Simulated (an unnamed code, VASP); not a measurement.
## Two plane-wave programs on NaCaMgC6N6

```
CELL_PARAMETERS angstrom
0.00000 5.84036 5.84036
5.84036 0.00000 5.84036
5.84036 5.84036 0.00000
ATOMIC_POSITIONS crystal
Na 0.25000 0.25000 0.25000
Ca 0.50000 0.50000 0.50000
Mg 0.00000 0.00000 0.00000
C 0.80699 0.19301 0.19301
C 0.80699 0.19301 0.80699
C 0.80699 0.80699 0.19301
C 0.19301 0.80699 0.80699
C 0.19301 0.80699 0.19301
C 0.19301 0.19301 0.80699
N 0.70694 0.29306 0.29306
N 0.70694 0.29306 0.70694
N 0.70694 0.70694 0.29306
N 0.29306 0.70694 0.70694
N 0.29306 0.70694 0.29306
N 0.29306 0.29306 0.70694
```

Alike in both runs: task relaxation of cell and atoms; functional PBE; k mesh 6 × 6 × 6; occupations gaussian, width 0.1 eV; no spin polarisation.

|  | VASP | unnamed code |
| --- | --- | --- |
| version | VASP 6.6.1 | unnamed code |
| potentials or method | VASP PAW PBE potentials, release 64 (Na_pv, Ca_sv, Mg, C, N) | scalar-relativistic, plane waves, PAW |
| plane-wave cutoff (eV) | 600 | 420 |
| valence electrons in the cell | 73 | 83 |

```csv
,VASP,unnamed code,unnamed code less VASP
"gap on the k mesh at the Fermi level, each at its own relaxed structure (eV)",none,none,-
relaxed volume (Å³/atom),26.91,26.93,+0.016
relaxed length of the cell vector where the two differ most in proportion (Å),8.295,8.297,+0.0017
```

A gap of «none» marks a metal or a gap that the smearing closes. VASP's potentials hold 73 valence electrons a cell and the unnamed code's 83, so a difference there can come from the potentials and not from the codes.

Noted on VASP's run: the standard files for N, O and F lose accuracy on very short bonds.

Run times:

- unnamed code: 164 s of wall time on 1 thread of an Intel Xeon Platinum 8259CL (Skylake/Cascade Lake), started by `dft run input.yaml --threads 1 --pin off --max-ram 2560MiB --backend cpu --events-out ev --progress --plain --runs-dir out`.

Each run was timed once on a host shared with other jobs, which can slow it. The unnamed code's time covers its whole relaxation, of 5 steps. The unnamed code was a development build.
